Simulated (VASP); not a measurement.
Here is a VASP 6.6.1 calculation.

INCAR

```
SYSTEM = Si3B2C2
PREC = Accurate
ENCUT = 600
EDIFF = 1E-7
ISMEAR = 0
SIGMA = 0.2
LREAL = .FALSE.
LASPH = .TRUE.
NELM = 120
ALGO = Normal
ISIF = 3
LWAVE = .FALSE.
LCHARG = .FALSE.
GGA = PE
IBRION = 2
NSW = 36
EDIFFG = -0.08
GGA_COMPAT = .FALSE.
NELMIN = 4
```

File KPOINTS:

```
Automatic mesh
0
G
  5 5 2
  0 0 0
```

POSCAR

```
Si3B2C2
1.0
    3.8060087100      0.0000000000      0.0000000000
   -1.9030043600      3.2961002300      0.0000000000
    0.0000000000      0.0000000000      7.5090635300
Si B C
3 2 2
Direct
    0.3333333300      0.6666666700      0.2212595200
    0.3333333300      0.6666666700      0.7787404800
    0.0000000000      0.0000000000      0.5000000000
    0.3333333300      0.6666666700      0.0000000000
    0.3333333300      0.6666666700      0.5000000000
    0.0000000000      0.0000000000      0.0000000000
    0.6666666700      0.3333333300      0.0000000000
```

Potentials or basis: VASP PAW PBE potentials, release 64 (Si, B, C).

Run with:

```sh
$ cat potpaw_PBE.64/Si/POTCAR potpaw_PBE.64/B/POTCAR potpaw_PBE.64/C/POTCAR > POTCAR
$ mpirun -np 1 vasp_std > vasp.out
```

(1) Estimate the band gap on the k mesh.

(2) Predict the space group after relaxing (to 0.1 Å).

(3) What does it give for the relaxed volume?

(4) Estimate the relaxed cell.

Answers

(1) zero (bands 13 and 14 overlap by 1.61 eV).

(2) P-6m2 (No. 187).

(3) 11.78 Å³/atom.

(4) a = 3.233 Å, b = 3.233 Å, c = 9.113 Å, α = 90.00°, β = 90.00°, γ = 120.00°.

Caveat: the k points lie up to 0.45 Å⁻¹ apart in the final cell, too coarse for converged energies and pressures of a metal; a cell axis changed by over 15 % at a fixed basis, so the end point is rough.

Timing: the PBE cell relaxation behind this (7 atoms in its input) needed 3.4 min on one MPI rank of Intel Xeon (Emerald Rapids). The host was shared with other jobs.
